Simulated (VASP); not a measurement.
# Ir (Fm-3m) in VASP: a series of runs

The runs below take Ir through single point, relaxation of cell and atoms, with LDA.

All numbers are computed with VASP 6.6.1; they aren't measurements. Logs are shortened: lines on timing, memory, paths and dates and some standing lists are left out, and cuts for length are marked.

### Step 1. The cell of the first run

The structure is cubic, space group Fm-3m (No. 225). Conventional cell: a = 3.816 Å, b = 3.816 Å, c = 3.816 Å, α = 90.00°, β = 90.00°, γ = 90.00°. Ir (site symmetry m-3m) has 12 Ir at 2.70 Å within 3.6 Å.

### Step 2. Single point, LDA

Input file INCAR:

```
SYSTEM = Ir
PREC = Accurate ; ENCUT = 500
EDIFF = 1E-6 ; ISMEAR = 0
SIGMA = 0.1 ; LREAL = .False.
LASPH = .True. ; NELM = 120
ALGO = Normal ; ISIF = 2
LWAVE = .False. ; LCHARG = .True.
GGA = CA ; LELF = .True.
LVHAR = .True. ; NBANDS = 10
GGA_COMPAT = .False.
```

Input file KPOINTS:

```
Automatic mesh
0
Gamma
  8 8 8
  0 0 0
```

Input file POSCAR:

```
Ir
1.0
    0.0000000000      1.9078965291      1.9078965291
    1.9078965291      0.0000000000      1.9078965291
    1.9078965291      1.9078965291      0.0000000000
Ir
1
Direct
    0.0000000000      0.0000000000      0.0000000000
```

Potentials or basis: VASP PAW LDA potentials, release 64 (Ir).

On the command line:

```sh
$ cat potpaw_LDA.64/Ir/POTCAR > POTCAR
$ mpirun -np 1 vasp_std > vasp.out
```

OUTCAR:

```text
SYSTEM = Ir
   PREC = Accurate
   ENCUT = 500
   EDIFF = 1E-6
   ISMEAR = 0
   LREAL = .False.
   LASPH = .True.
   NELM = 120
   ISIF = 2
   GGA = CA

 ion  position               nearest neighbor table
   1  0.000  0.000  0.000-

  LATTYP: Found a face centered cubic cell.
 ALAT       =     3.8157930582

  Lattice vectors:

 A1 = (   0.0000000000,   1.9078965291,   1.9078965291)
 A2 = (   1.9078965291,   0.0000000000,   1.9078965291)
 A3 = (   1.9078965291,   1.9078965291,   0.0000000000)

Analysis of symmetry for initial positions (statically):
=====================================================================
 Subroutine PRICEL returns:
 Original cell was already a primitive cell.

 Routine SETGRP: Setting up the symmetry group for a
 face centered cubic supercell.

 Subroutine GETGRP returns: Found 48 space group operations
 (whereof 48 operations were pure point group operations)
 out of a pool of 48 trial point group operations.

The static configuration has the point symmetry O_h .

Analysis of symmetry for dynamics (positions and initial velocities):
=====================================================================
 Subroutine PRICEL returns:
 Original cell was already a primitive cell.

 Routine SETGRP: Setting up the symmetry group for a
 face centered cubic supercell.

 Subroutine GETGRP returns: Found 48 space group operations
 (whereof 48 operations were pure point group operations)
 out of a pool of 48 trial point group operations.

The dynamic configuration has the point symmetry O_h .

 Subroutine INISYM returns: Found 48 space group operations
 (whereof 48 operations are pure point group operations),
 and found     1 'primitive' translations

----------------------------------------------------------------------------------------

                                     Primitive cell

  volume of cell :      13.8898

  direct lattice vectors                    reciprocal lattice vectors
     0.000000000  1.907896529  1.907896529    -0.262068719  0.262068719  0.262068719
     1.907896529  0.000000000  1.907896529     0.262068719 -0.262068719  0.262068719
     1.907896529  1.907896529  0.000000000     0.262068719  0.262068719 -0.262068719

  length of vectors
     2.698173147  2.698173147  2.698173147     0.453916337  0.453916337  0.453916337

  position of ions in fractional coordinates (direct lattice)
     0.000000000  0.000000000  0.000000000

  ion indices of the primitive-cell ions
   primitive index   ion index
                 1           1

----------------------------------------------------------------------------------------

 KPOINTS: Automatic mesh

Automatic generation of k-mesh.
 Grid dimensions read from file:
 generate k-points for:    8    8    8

 Generating k-lattice:

  Cartesian coordinates                     Fractional coordinates (reciprocal lattice)
    -0.032758590  0.032758590  0.032758590     0.125000000  0.000000000  0.000000000
     0.032758590 -0.032758590  0.032758590     0.000000000  0.125000000  0.000000000
     0.032758590  0.032758590 -0.032758590     0.000000000  0.000000000  0.125000000

  Length of vectors
     0.056739542  0.056739542  0.056739542

  Shift w.r.t. Gamma in fractional coordinates (k-lattice)
     0.000000000  0.000000000  0.000000000

 Subroutine IBZKPT returns following result:
 ===========================================

 Found     29 irreducible k-points:

 Following reciprocal coordinates:
            Coordinates               Weight
  0.000000  0.000000  0.000000      1.000000
  0.125000  0.000000  0.000000      8.000000
  0.250000  0.000000  0.000000      8.000000
  0.375000  0.000000  0.000000      8.000000
  0.500000  0.000000  0.000000      4.000000
  0.125000  0.125000  0.000000      6.000000
[... 16 lines left out ...]
  0.500000  0.250000  0.125000     48.000000
 -0.375000  0.250000  0.125000     24.000000
 [... further k-points ...]
   k-points           NKPTS =     29   k-points in BZ     NKDIM =     29   number of bands    NBANDS=     10
   number of dos      NEDOS =    301   number of ions     NIONS =      1
   total plane-waves  NPLWV =   8000
   dimension x,y,z NGX =    20 NGY =   20 NGZ =   20
   dimension x,y,z NGXF=    40 NGYF=   40 NGZF=   40
   ions per type =               1
   NGX,Y,Z   is equivalent  to a cutoff of  12.32, 12.32, 12.32 a.u.
   NGXF,Y,Z  is equivalent  to a cutoff of  24.65, 24.65, 24.65 a.u.
 SYSTEM =  Ir
   PREC   = accura    normal or accurate (medium, high low for compatibility)
   ISTART =      0    job   : 0-new  1-cont  2-samecut
   ICHARG =      2    charge: 1-file 2-atom 10-const
   ISPIN  =      1    spin polarized calculation?
   LNONCOLLINEAR =      F non collinear calculations
   LSORBIT =      F    spin-orbit coupling
   LASPH  =      T    aspherical Exc in radial PAW
   ENCUT  =  500.0 eV  36.75 Ry    6.06 a.u.   4.92  4.92  4.92*2*pi/ulx,y,z
   NELM   =    120;   NELMIN=  2; NELMDL= -5     # of ELM steps
   EDIFF  = 0.1E-05   stopping-criterion for ELM
   LREAL  =      F    real-space projection
[... 7 lines left out ...]
   TEBEG  =    0.0;   TEEND  =   0.0 temperature during run
   PSTRESS=    0.0 pullay stress
   NELECT =       9.0000    total number of electrons
   NUPDOWN=      -1.0000    fix difference up-down
   EMIN   =  10.00;   EMAX   =-10.00  energy-range for DOS
   EFERMI =   0.00;   METHOD = LEGACY
   ISMEAR =     0;   SIGMA  =   0.10  broadening in eV -4-tet -1-fermi 0-gaus
   EFERMI_NEDOS =   21; number of points for ismear=-14 and -15
   IALGO  =     38    algorithm
   IMIX   =      4    mixing-type and parameters
     AMIX     =   0.40;   BMIX     =  1.00
     AMIX_MAG =   1.60;   BMIX_MAG =  1.00
  volume/ion in A,a.u.               =      13.89        93.73
  Fermi-wavevector in a.u.,A,eV,Ry     =   1.416634  2.677049 27.304860  2.006851
  Thomas-Fermi vector in A             =   2.537948
   LORBIT       =      0    0 simple, 1 ext, 2 COOP (PROOUT), +10 PAW based schemes
   GGA     = CA    functional components
   LHFCALC =     F    Hartree Fock is set to
   AEXX    =    0.0000 exact exchange contribution
   IVDW    =     0    specifies the selected vdW correction
   LEPSILON=     F    determine dielectric tensor
   LRPA    =     F    only Hartree local field effects (RPA)
 non-spin polarized calculation
 Gauss-broadening in eV      SIGMA  =   0.10
  energy-cutoff  :      500.00
  volume of cell :       13.89
 maximum number of plane-waves:       363
   NGX =  9   NGY =  9   NGZ =  9

 number of electron       9.0000001 magnetization

 Free energy of the ion-electron system (eV)
  ---------------------------------------------------
  ext. energy  EPLUGINS =         0.00000000
  ---------------------------------------------------
  free energy    TOTEN  =       -10.24888473 eV

  energy without entropy =      -10.24003211  energy(sigma->0) =      -10.24445842

 E-fermi :  10.6889     XC(G=0): -14.2452

 val. band max:       10.6419691400   @ k =  -0.3750   0.1250   0.0000
 cond. band min:      10.7044963652   @ k =  -0.3750   0.2500   0.0000
 fundamental gap:      0.0625272252
 Fermi energy:        10.6888842246

 k-point     1 :       0.0000    0.0000    0.0000
  band No.  band energies     occupation
      1      -0.6679      2.00000
      2       6.6057      2.00000
      3       6.6058      2.00000
      4       6.6058      2.00000
      5       9.4311      2.00000
      6       9.4311      2.00000
      7      24.9264      0.00000
      8      30.5985      0.00000
      9      30.5985      0.00000
     10      30.5985      0.00000

 k-point     2 :       0.1250    0.0000    0.0000
  band No.  band energies     occupation
      1       0.0177      2.00000
      2       6.2784      2.00000
      3       6.8787      2.00000
      4       6.8787      2.00000
      5       9.2803      2.00000
      6       9.2803      2.00000
      7      26.0639      0.00000
      8      28.0299      0.00000
      9      31.7478      0.00000
     10      31.7478      0.00000

 k-point     3 :       0.2500    0.0000    0.0000
  band No.  band energies     occupation
      1       1.5655      2.00000
      2       6.1054      2.00000
      3       7.0740      2.00000
      4       7.0740      2.00000
      5       9.6015      2.00000
      6       9.6015      2.00000
      7      24.5190      0.00000
      8      27.5379      0.00000
      9      34.5591      0.00000
     10      34.5625      0.00000

 k-point     4 :       0.3750    0.0000    0.0000
  band No.  band energies     occupation
      1       2.3120      2.00000
      2       6.7206      2.00000
      3       6.7206      2.00000
      4       7.9017      2.00000
      5      10.8496      0.02304
      6      10.8496      0.02304
      7      20.7433      0.00000
      8      25.4642      0.00000
      9      32.2586      0.00000
     10      32.2586      0.00000
[... 222 lines left out ...]
 k-point    22 :       0.3750    0.2500    0.1250
  band No.  band energies     occupation
      1       2.9903      2.00000
      2       4.9172      2.00000
      3       6.5407      2.00000
      4       8.6879      2.00000
      5       8.7899      2.00000
      6      11.4650      0.00000
      7      25.1330      0.00000
      8      27.9077      0.00000
      9      29.3894      0.00000
     10      31.3514      0.00000

 k-point    23 :       0.5000    0.2500    0.1250
  band No.  band energies     occupation
      1       3.8222      2.00000
      2       5.5064      2.00000
      3       5.8999      2.00000
      4       8.3068      2.00000
      5      10.4760      1.99740
      6      13.5974      0.00000
      7      21.0612      0.00000
      8      26.3499      0.00000
      9      27.5968      0.00000
     10      32.3108      0.00000

 k-point    24 :      -0.3750    0.2500    0.1250
  band No.  band energies     occupation
      1       3.8297      2.00000
      2       5.2513      2.00000
      3       6.9306      2.00000
      4       7.9794      2.00000
      5      11.2314      0.00000
      6      15.9338      0.00000
      7      17.4562      0.00000
      8      26.5438      0.00000
      9      26.7701      0.00000
     10      30.5847      0.00000

 [... further k-points ...]

------------------------ aborting loop because EDIFF is reached ----------------------------------------

  FORCE on cell =-STRESS in cart. coord.  units (eV):
  Direction    XX          YY          ZZ          XY          YZ          ZX
  --------------------------------------------------------------------------------------
  -------------------------------------------------------------------------------------
  Total        0.2189893      0.2189893      0.2189893      0.0000000      0.0000000      0.0000000
  in kB       25.2603342     25.2603342     25.2603342      0.0000000      0.0000000      0.0000000
  external PRESSURE =      25.2603342 kB  Pullay stress =       0.0000000 kB

 VOLUME and BASIS-vectors are now :
 -----------------------------------------------------------------------------
  energy-cutoff  :      500.00
  volume of cell :       13.89
      direct lattice vectors                 reciprocal lattice vectors
     0.000000000  1.907896529  1.907896529    -0.262068719  0.262068719  0.262068719
     1.907896529  0.000000000  1.907896529     0.262068719 -0.262068719  0.262068719
     1.907896529  1.907896529  0.000000000     0.262068719  0.262068719 -0.262068719

 POSITION                                       TOTAL-FORCE (eV/Angst)
 -----------------------------------------------------------------------------------
      0.00000      0.00000      0.00000        -0.000000     -0.000000      0.000000
 -----------------------------------------------------------------------------------
    total drift:                                0.000000      0.000000      0.000000

  FREE ENERGIE OF THE ION-ELECTRON SYSTEM (eV)
  ---------------------------------------------------
  free  energy   TOTEN  =       -10.2488847345 eV

  energy  without entropy=      -10.2400321149  energy(sigma->0) =      -10.24445842
```

Run time: 5.3 s. Hardware: 1 thread of Intel Xeon (Emerald Rapids), shared host; peak memory 0.12 GiB.

Results:

| Property | Result |
| --- | --- |
| Free energy | -10.2489 eV |
| Pressure | 2.5 GPa |
| Band gap on the k mesh | zero (an odd number of electrons rules out a gap without spin polarisation) |

Caveat: spin-orbit coupling is left out, which moves the levels of the heavy elements.

### Step 3. Relaxation of cell and atoms, LDA

Input file INCAR:

```
SYSTEM = Ir
PREC = Accurate
ENCUT = 500
EDIFF = 1E-7
ISMEAR = 0
SIGMA = 0.1
LREAL = .False.
LASPH = .True.
NELM = 120
ALGO = Normal
ISIF = 3
LWAVE = .False.
LCHARG = .False.
GGA = CA
IBRION = 2
NSW = 100
EDIFFG = -0.005
GGA_COMPAT = .False.
NELMIN = 4
```

Input file KPOINTS:

```
regular mesh
0
Gamma
  18 18 18
  0 0 0
```

POSCAR is that of step 2.

Potentials or basis: VASP PAW LDA potentials, release 64 (Ir).

On the command line:

```sh
$ cat potpaw_LDA.64/Ir/POTCAR > POTCAR
$ mpirun -np 1 vasp_std > vasp.out
```

OUTCAR:

```text
SYSTEM = Ir
   PREC = Accurate
   ENCUT = 500
   EDIFF = 1E-7
   ISMEAR = 0
   LREAL = .False.
   LASPH = .True.
   NELM = 120
   ISIF = 3
   GGA = CA
   IBRION = 2
   NSW = 100
   EDIFFG = -0.005
   NELMIN = 4

 ion  position               nearest neighbor table
   1  0.000  0.000  0.000-

  LATTYP: Found a face centered cubic cell.
 ALAT       =     3.8157930582

  Lattice vectors:

 A1 = (   0.0000000000,   1.9078965291,   1.9078965291)
 A2 = (   1.9078965291,   0.0000000000,   1.9078965291)
 A3 = (   1.9078965291,   1.9078965291,   0.0000000000)

Analysis of symmetry for initial positions (statically):
=====================================================================
 Subroutine PRICEL returns:
 Original cell was already a primitive cell.

 Routine SETGRP: Setting up the symmetry group for a
 face centered cubic supercell.

 Subroutine GETGRP returns: Found 48 space group operations
 (whereof 48 operations were pure point group operations)
 out of a pool of 48 trial point group operations.

The static configuration has the point symmetry O_h .

Analysis of symmetry for dynamics (positions and initial velocities):
=====================================================================
 Subroutine PRICEL returns:
[... 165 lines left out ...]
  in kB       10.0432313     10.0432313     10.0432313      0.0000000      0.0000000      0.0000000
  external PRESSURE =      10.0432313 kB  Pullay stress =       0.0000000 kB
[... 57 lines left out ...]
--------------------------------------- Ionic step        3  -------------------------------------------

 number of electron       9.0000001 magnetization

 Free energy of the ion-electron system (eV)
  ---------------------------------------------------
  ext. energy  EPLUGINS =         0.00000000
  ---------------------------------------------------
  free energy    TOTEN  =       -10.32915560 eV

  energy without entropy =      -10.32420654  energy(sigma->0) =      -10.32668107

 E-fermi :  10.6260     XC(G=0): -14.2314

 val. band max:       10.6189083955   @ k =   0.5000   0.2222   0.1111
 cond. band min:      10.6389554891   @ k =   0.3333   0.1111   0.0556
 fundamental gap:      0.0200470936
 Fermi energy:        10.6259524630

 k-point     1 :       0.0000    0.0000    0.0000
  band No.  band energies     occupation
      1      -0.6850      2.00000
      2       6.5793      2.00000
      3       6.5793      2.00000
      4       6.5793      2.00000
      5       9.3754      2.00000
      6       9.3754      2.00000
      7      24.9032      0.00000
      8      30.5373      0.00000
[... 243 lines left out ...]
 k-point    24 :      -0.2222    0.0556    0.0000
  band No.  band energies     occupation
      1       1.5552      2.00000
      2       5.9146      2.00000
      3       7.0563      2.00000
      4       7.1480      2.00000
      5       9.0654      2.00000
      6       9.9537      2.00000
      7      24.8404      0.00000
      8      27.6752      0.00000

 [... further k-points ...]

------------------------ aborting loop because EDIFF is reached ----------------------------------------

  FORCE on cell =-STRESS in cart. coord.  units (eV):
  Direction    XX          YY          ZZ          XY          YZ          ZX
  --------------------------------------------------------------------------------------
  -------------------------------------------------------------------------------------
  Total       -0.0004304     -0.0004304     -0.0004304     -0.0000000      0.0000000      0.0000000
  in kB       -0.0495285     -0.0495285     -0.0495285     -0.0000000      0.0000000      0.0000000
  external PRESSURE =      -0.0495285 kB  Pullay stress =       0.0000000 kB
[... 16 lines left out ...]
  FREE ENERGIE OF THE ION-ELECTRON SYSTEM (eV)
  ---------------------------------------------------
  free  energy   TOTEN  =       -10.3291555996 eV

  energy  without entropy=      -10.3242065378  energy(sigma->0) =      -10.32668107

 reached required accuracy - stopping structural energy minimisation
```

OSZICAR:

```text
N       E                     dE             d eps       ncg     rms          rms(c)
DAV:   1     0.394488315490E+02    0.39449E+02   -0.43961E+03  3224   0.997E+02
DAV:   2    -0.103162820425E+02   -0.49765E+02   -0.47458E+02  3136   0.201E+02
[... 21 lines left out ...]
DAV:   1    -0.103341888062E+02   -0.68130E-02   -0.20049E-01  3352   0.769E+00    0.738E-01
DAV:   2    -0.103296685793E+02    0.45202E-02   -0.11605E-02  3480   0.154E+00    0.238E-01
DAV:   3    -0.103291554621E+02    0.51312E-03   -0.23090E-03  3840   0.634E-01    0.620E-02
DAV:   4    -0.103291549692E+02    0.49293E-06   -0.48792E-05  4120   0.705E-02    0.325E-03
DAV:   5    -0.103291553746E+02   -0.40535E-06   -0.63246E-07  4016   0.837E-03    0.170E-03
DAV:   6    -0.103291555960E+02   -0.22148E-06   -0.11830E-07  3696   0.218E-03    0.139E-04
DAV:   7    -0.103291555996E+02   -0.36022E-08   -0.27765E-09  1648   0.568E-04
   3 F= -.10329156E+02 E0= -.10326681E+02  d E =-.107314E-03
```

Run time: 29 s. Hardware: 1 thread of Intel Xeon 8481C, shared host; peak memory 0.15 GiB.

What came out:

| Quantity | Value |
| --- | --- |
| Free energy | -10.3292 eV |
| Relaxed volume | 13.92 Å³/atom |
| Relaxed cell | a = 2.700 Å, b = 2.700 Å, c = 2.700 Å, α = 60.00°, β = 60.00°, γ = 60.00° |
| Space group after relaxing (to 0.1 Å) | Fm-3m (No. 225) |
| Energy gained by relaxing | 0.1 meV/atom |
| Ionic steps | 3 |
| Pressure after relaxing | 0.0 GPa |
| Band gap on the k mesh | zero (an odd number of electrons rules out a gap without spin polarisation) |

The path:
```tsv
step	energy change (eV)	largest force (eV/Å)	pressure (GPa)	volume (Å³)
1	0.0000	0.0000	1.00	13.89
2	0.0017	0.0000	-3.99	14.07
3	-0.0001	0.0000	0.00	13.92
```

Final structure:
```
CELL_PARAMETERS angstrom
0.00000 1.90947 1.90947
1.90947 0.00000 1.90947
1.90947 1.90947 0.00000
ATOMIC_POSITIONS crystal
Ir 0.00000 0.00000 0.00000
```

Caveat: spin-orbit coupling is left out, which moves the levels of the heavy elements.

The gap in the log of VASP goes by the Fermi energy; the results here count the filled bands.